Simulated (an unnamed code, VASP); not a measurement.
## One calculation of MoS2, two programs

```
Mo S
1.0
     3.27939    0.00000    0.00000
    -1.63969    2.75731    0.00000
     0.00000    0.00000   30.57252
Mo S
1 2
Direct
  0.33230 0.66460 0.29438
  0.66718 0.33437 0.34467
  0.66718 0.33437 0.24410
```

Change from the starting cell: uniaxial_x strain +3.0%.

Alike in both runs: task single point; functional r2SCAN; k mesh 12 × 12 × 1; no spin polarisation.

```csv
,VASP,unnamed code
version,VASP 6.6.1,unnamed code
potentials or method,"VASP PAW PBE potentials, release 64 (Mo_sv, S)","plane waves, PAW"
plane-wave cutoff (eV),520,500
occupations,"gaussian, width 0.01 eV",fixed
valence electrons in the cell,26,26
```

|  | VASP | unnamed code | unnamed code less VASP |
| --- | --- | --- | --- |
| gap on the k mesh at the Fermi level (eV) | 1.34 | 1.33 | -0.014 |

VASP's potentials were made for PBE, not for r2SCAN. The unnamed code's warnings: xc potential rough in thin density.

How long it took:

|  | VASP | unnamed code |
| --- | --- | --- |
| wall time | not given | 24 s |
| run on | 1 core | 2 threads |
| processor | Intel Xeon Platinum 8259CL (Skylake/Cascade Lake) | AMD EPYC 7R13 (Zen 3) |
| launch command | `mpirun -np 1 vasp_std > vasp.out` | `dft run input.yaml --threads 2 --pin off --max-ram 20275MiB --backend cpu --events-out ev --progress --plain --runs-dir out` |

Each time is that of a single run on a shared host, so it is rough. A time includes anything else that the run computed. The unnamed code was a development build. These times show the scale of the cost.
